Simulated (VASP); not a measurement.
# Rb2B6As2H2F (a cell with a defect) in VASP: notebook, part 2 of 2

VASP 6.6.1.

### Step 3. Single point, PBE

Input file INCAR:

```
SYSTEM = Rb2B6As2H2F
PREC = Accurate
ENCUT = 520
EDIFF = 1E-6
ISMEAR = -1
SIGMA = 0.05
LREAL = .False.
LASPH = .True.
NELM = 120
ALGO = Normal
ISIF = 2
LWAVE = .False.
LCHARG = .False.
GGA = PE
NBANDS = 40
GGA_COMPAT = .False.
```

Input file KPOINTS:

```
regular mesh
0
Gamma
  3 2 4
  0 0 0
```

Input file POSCAR:

```
Rb2B6As2H2F
1.0
   -0.3804350000      6.4838830000      0.0082050000
    7.9435590000      3.1434240000     -0.0404810000
    1.0753830000     -0.0161530000     -4.1133810000
Rb B As H F
2 6 2 2 1
Direct
    0.3284638251      0.3236691243      0.7009412928
    0.6717089838      0.6748243391      0.2999123612
    0.7827421284      0.4176813683      0.8363782105
    0.2206792260      0.5877430261      0.1629305060
    0.6869070100      0.1428301076      0.2883224691
    0.3059058266      0.8598470311      0.7138848771
    0.1450017244      0.1329107747      0.3005098186
    0.8542689118      0.8671743346      0.7174079406
    0.8785515387      0.2312910064      0.1396079342
    0.1216584974      0.7671991048      0.8537449415
    0.8272779815     -0.0086951550      0.5660299409
    0.1675810179      1.0040432201      0.4909470649
    0.0550045561      0.9894479219      0.0705411123
```

Potentials or basis: VASP PAW PBE potentials, release 64 (Rb_sv, B, As, H, F).

The run is started by

```sh
$ cat potpaw_PBE.64/Rb_sv/POTCAR potpaw_PBE.64/B/POTCAR potpaw_PBE.64/As/POTCAR potpaw_PBE.64/H/POTCAR potpaw_PBE.64/F/POTCAR > POTCAR
$ mpirun -np 1 vasp_std > vasp.out
```

OUTCAR:

```text
SYSTEM = Rb2B6As2H2F
   PREC = Accurate
   ENCUT = 520
   EDIFF = 1E-6
   ISMEAR = -1
   LREAL = .False.
   LASPH = .True.
   NELM = 120
   ISIF = 2
   GGA = PE

 ion  position               nearest neighbor table
   1  0.328  0.324  0.701-   4 2.70   7 3.07   5 3.12   7 3.15   5 3.18   4 3.26   3 3.36   3 3.47
                             9 3.69   9 3.76  10 3.82   9 4.11   9 4.31   2 4.33   2 4.40   2 5.24
   2  0.672  0.675  0.300-   3 2.67   8 3.10   8 3.13   6 3.14   3 3.22   6 3.22   4 3.31   4 3.50
                            10 3.70  10 3.77   9 3.84  10 4.09  10 4.29   1 4.33   1 4.40   1 5.24
   3  0.783  0.418  0.836-   9 1.72   2 2.67   2 3.22   1 3.36   1 3.47
   4  0.221  0.588  0.163-  10 1.70   1 2.70   1 3.26   2 3.31   2 3.50
   5  0.687  0.143  0.288-   9 1.71   1 3.12   1 3.18
   6  0.306  0.860  0.714-  12 1.39  10 1.68   2 3.14   2 3.22
   7  0.145  0.133  0.301-  12 1.17   9 1.71  13 1.95   1 3.07   1 3.15
   8  0.854  0.867  0.717-  11 1.06  10 1.70   2 3.10   2 3.13
   9  0.879  0.231  0.140-   5 1.71   7 1.71   3 1.72  13 2.12   1 3.69   1 3.76   2 3.84   1 4.11
                             1 4.31
  10  0.122  0.767  0.854-   6 1.68   8 1.70   4 1.70  13 2.23   2 3.70   2 3.77   1 3.82   2 4.09
                             2 4.29
  11  0.827  0.991  0.566-   8 1.06
  12  0.168  0.004  0.491-   7 1.17   6 1.39
  13  0.055  0.989  0.071-   7 1.95   9 2.12  10 2.23

  LATTYP: Found a triclinic cell.
 ALAT       =     8.5873909190
 B/A-ratio  =     0.7563460737
 C/A-ratio  =     0.4951049791
 COS(alpha) =     0.0198299384
 COS(beta)  =     0.2579658855
 COS(gamma) =     0.3210526073

  Lattice vectors:

 A1 = (   6.8681760000,   3.1595770000,   4.0729000000)
 A2 = (  -0.3804350000,   6.4838830000,   0.0082050000)
 A3 = (  -1.0753830000,   0.0161530000,   4.1133810000)

Analysis of symmetry for initial positions (statically):
=====================================================================
 Subroutine PRICEL returns:
 Original cell was already a primitive cell.

[... 164 lines left out ...]
  energy-cutoff  :      520.00
  volume of cell :      216.47
 maximum number of plane-waves:      5851
   NGX = 25   NGY = 31   NGZ = 15

 number of electron      54.9999998 magnetization

 Free energy of the ion-electron system (eV)
  ---------------------------------------------------
  ext. energy  EPLUGINS =         0.00000000
  ---------------------------------------------------
  free energy    TOTEN  =       -35.67915940 eV

  energy without entropy =      -35.63814795  energy(sigma->0) =      -35.65865368

 E-fermi :   1.7178     XC(G=0):  -8.7074

 val. band max:        1.6905205169   @ k =  -0.3333  -0.0000   0.2500
 cond. band min:       1.7201204660   @ k =   0.3333   0.5000   0.0000
 fundamental gap:      0.0295999491
 Fermi energy:         1.7178465029

 k-point     1 :       0.0000    0.0000    0.0000
  band No.  band energies     occupation
      1     -24.1752      2.00000
      2     -24.0870      2.00000
      3     -22.7653      2.00000
      4     -12.7813      2.00000
      5     -12.5544      2.00000
      6      -8.9531      2.00000
[... 577 lines left out ...]
     38       7.5620      0.00000
     39       8.0030      0.00000
 [bands above 39 left out]

------------------------ aborting loop because EDIFF is reached ----------------------------------------

  FORCE on cell =-STRESS in cart. coord.  units (eV):
  Direction    XX          YY          ZZ          XY          YZ          ZX
  --------------------------------------------------------------------------------------
  -------------------------------------------------------------------------------------
  Total       37.2731709     43.2169476     35.3851681     -2.1520266      1.6127688     25.2919236
  in kB      275.8750549    319.8675480    261.9011193    -15.9280906     11.9368076    187.1965986
  external PRESSURE =     285.8812408 kB  Pullay stress =       0.0000000 kB

 VOLUME and BASIS-vectors are now :
 -----------------------------------------------------------------------------
  energy-cutoff  :      520.00
  volume of cell :      216.47
      direct lattice vectors                 reciprocal lattice vectors
    -0.380435000  6.483883000  0.008205000    -0.059735070  0.150744189 -0.016208819
     7.943559000  3.143424000 -0.040481000     0.123207589  0.007188350  0.032182585
     1.075383000 -0.016153000 -4.113381000    -0.001331676  0.000229948 -0.243458064

 POSITION                                       TOTAL-FORCE (eV/Angst)
 -----------------------------------------------------------------------------------
      3.19991      3.13583     -2.89365        -0.683932     -0.046965     -0.998291
      5.42749      6.47170     -1.25546         0.737410      0.041984      1.041672
      3.91952      6.37465     -3.45083         3.704665     -0.258695      3.498545
      4.76003      3.27575     -0.69218        -4.557924      0.427035     -4.638914
      1.18331      4.89814     -1.18613        -1.990684     -6.984501     -2.870978
      7.48157      4.67479     -2.96878         2.852483      8.389803      3.545893
      1.32378      1.35311     -1.24030        -2.564135      6.250933     -1.044044
      7.33495      8.25329     -2.97907        -0.677960     -7.374327     -0.305414
      1.65317      6.42122     -0.57641         3.192982      0.161126      0.455200
      6.96611      3.18666     -3.54184        -2.870315     -2.734714      0.268264
      8.16846      8.47092     -2.36164         4.440197      0.850114      3.167732
      0.49632      1.09136     -2.01824        -1.121829     -0.142825     -2.279959
      7.91467      3.46576     -0.32976        -0.460960      1.421033      0.160294
 -----------------------------------------------------------------------------------
    total drift:                                0.000399     -0.000389     -0.000222

  FREE ENERGIE OF THE ION-ELECTRON SYSTEM (eV)
  ---------------------------------------------------
  free  energy   TOTEN  =       -35.6791594018 eV

  energy  without entropy=      -35.6381479521  energy(sigma->0) =      -35.65865368
```

Wall time 4.7 min (1 thread of Intel Xeon (Emerald Rapids), shared host); peak memory 0.38 GiB.

What came out:

| Quantity | Value |
| --- | --- |
| Free energy | -35.6792 eV |
| Pressure | 28.6 GPa |
| Largest force | 9.545 eV/Å |
| Band gap on the k mesh | zero (an odd number of electrons rules out a gap without spin polarisation) |

Forces in eV/Å, atoms in the order of the input:
```
Rb  -0.684 -0.047 -0.998
Rb   0.737  0.042  1.042
B    3.705 -0.259  3.499
B   -4.558  0.427 -4.639
B   -1.991 -6.985 -2.871
B    2.852  8.390  3.546
B   -2.564  6.251 -1.044
B   -0.678 -7.374 -0.305
As   3.193  0.161  0.455
As  -2.870 -2.735  0.268
H    4.440  0.850  3.168
H   -1.122 -0.143 -2.280
F   -0.461  1.421  0.160
```

Stress tensor (GPa, compression positive):
```
27.59 -1.59 18.72
-1.59 31.99  1.19
18.72  1.19 26.19
```

Levels at points of the mesh, in eV from the Fermi level:
| k point | band 25 | band 26 | band 27 | band 28 | band 29 | band 30 |
| --- | --- | --- | --- | --- | --- | --- |
| (0.00, 0.00, 0.00) | -0.83 | -0.63 | -0.37 | 0.47 | 0.56 | 0.70 |
| (0.00, 0.50, 0.00) | -0.37 | -0.23 | 0.23 | 0.33 | 0.43 | 0.59 |
| (0.00, 0.00, 0.50) | -0.97 | -0.52 | -0.05 | 0.17 | 0.37 | 0.66 |
| (0.00, 0.50, 0.50) | -0.89 | -0.45 | -0.24 | 0.18 | 0.52 | 0.84 |

Caveat: the k points lie up to 0.40 Å⁻¹ apart, too coarse for converged energies and pressures of a metal; an odd number of electrons without spin polarisation forces a metal; a magnetic or distorted state may lie lower.

### Step 4. Single point, PBE

Input file INCAR:

```
PREC = Accurate
ENCUT = 520
EDIFF = 1E-6
ISMEAR = -1
SIGMA = 0.05
LREAL = F
LASPH = T
NELM = 120
ALGO = Normal
ISIF = 2
LWAVE = F
LCHARG = F
GGA = PE
NBANDS = 40
GGA_COMPAT = F
```

Input file KPOINTS:

```
Automatic mesh
0
Gamma
  3 2 4
```

Input file POSCAR:

```
Rb2B6As2H2F
1.0
   -0.3804350000      6.4838830000      0.0082050000
    7.9435590000      3.1434240000     -0.0404810000
    1.0753830000     -0.0161530000     -4.1133810000
Rb B As H F
2 6 2 2 1
Direct
    0.3288717216      0.3236225004      0.7010152549
    0.6708180217      0.6756379365      0.2983391430
    0.7697174307      0.4473313841      0.7869728357
    0.2363981607      0.5598102279      0.2133300973
    0.6644186681      0.1367656422      0.3029350175
    0.3323277319      0.8700124634      0.6981482568
    0.1839686304      0.1160648395      0.3219264254
    0.8191094274      0.8796584592      0.7049590930
    0.8776566290      0.2307975780      0.1411219277
    0.1215337325      0.7662024609      0.8520836126
    0.8317918704     -0.0026661613      0.5942111322
    0.1583728400      1.0181760088      0.4920985112
    0.0556622329      0.9901695292      0.0730556338
```

The run is started by

```sh
$ cat potpaw_PBE.64/Rb_sv/POTCAR potpaw_PBE.64/B/POTCAR potpaw_PBE.64/As/POTCAR potpaw_PBE.64/H/POTCAR potpaw_PBE.64/F/POTCAR > POTCAR
$ mpirun -np 1 vasp_std > vasp.out
```

It took 2.9 min on 1 thread of Intel Xeon (Emerald Rapids), shared host; peak memory 0.38 GiB.

It converged, with:

* Free energy: -39.5540 eV
* Pressure: 13.6 GPa
* Largest force: 7.478 eV/Å
* Band gap on the k mesh: zero (an odd number of electrons rules out a gap without spin polarisation)

Forces in eV/Å, atoms in the order of the input:
```
Rb  -1.517 -0.180 -2.538
Rb   1.607  0.164  2.564
B   -1.531 -0.152 -2.444
B    1.118  0.226  1.911
B   -1.654 -2.152 -1.544
B    1.322  2.010  1.524
B    1.969  3.795  4.307
B   -3.693 -4.041 -1.537
As   2.846  0.785  0.615
As  -2.355 -1.118 -0.211
H    5.833  2.797  2.866
H   -3.608 -3.345 -5.630
F   -0.336  1.213  0.118
```

Stress tensor (GPa, compression positive):
```
16.23  3.04  8.44
 3.04  8.08  4.18
 8.44  4.18 16.53
```

Levels at points of the mesh, in eV from the Fermi level:
```
           k point  band 23  band 24  band 25  band 26  band 27  band 28  band 29  band 30  band 31  band 32
(0.00, 0.00, 0.00)    -1.76    -1.14    -0.90    -0.46    -0.25     0.25     0.52     0.59     0.85     1.52
(0.00, 0.50, 0.00)    -1.35    -0.96    -0.30    -0.25    -0.14     0.30     0.36     0.61     0.70     1.00
(0.00, 0.00, 0.50)    -1.72    -1.64    -1.11    -0.71    -0.14     0.13     0.33     0.54     0.72     1.52
(0.00, 0.50, 0.50)    -1.95    -1.63    -0.92    -0.47    -0.08     0.00     0.32     0.60     0.93     1.43
```

Caveat: the k points lie up to 0.40 Å⁻¹ apart, too coarse for converged energies and pressures of a metal; an odd number of electrons without spin polarisation forces a metal; a magnetic or distorted state may lie lower.

### Step 5. Overview

| cell | gap on the mesh (eV) | pressure (GPa) | largest force (eV/Å) |
| --- | --- | --- | --- |
| as given, atomic positions A | none | 56.5 | 25.29 |
| as given, atomic positions B | none | 28.6 | 9.54 |
| as given, atomic positions C | none | 13.6 | 7.48 |

Alike in all rows: task single point; level PBE; potentials or basis VASP PAW PBE potentials, release 64 (Rb_sv, B, As, H, F); no spin polarisation; k mesh 3 × 2 × 4; cutoff (eV) 520; smearing fermi-dirac 0.05 eV.

Caveats: all runs use coarse meshes; an odd number of electrons without spin polarisation forces a metal; a magnetic or distorted state may lie lower.

Absolute energies hang on the potentials; compare differences alone.

The gap in the log of VASP goes by the Fermi energy; the results here count the filled bands.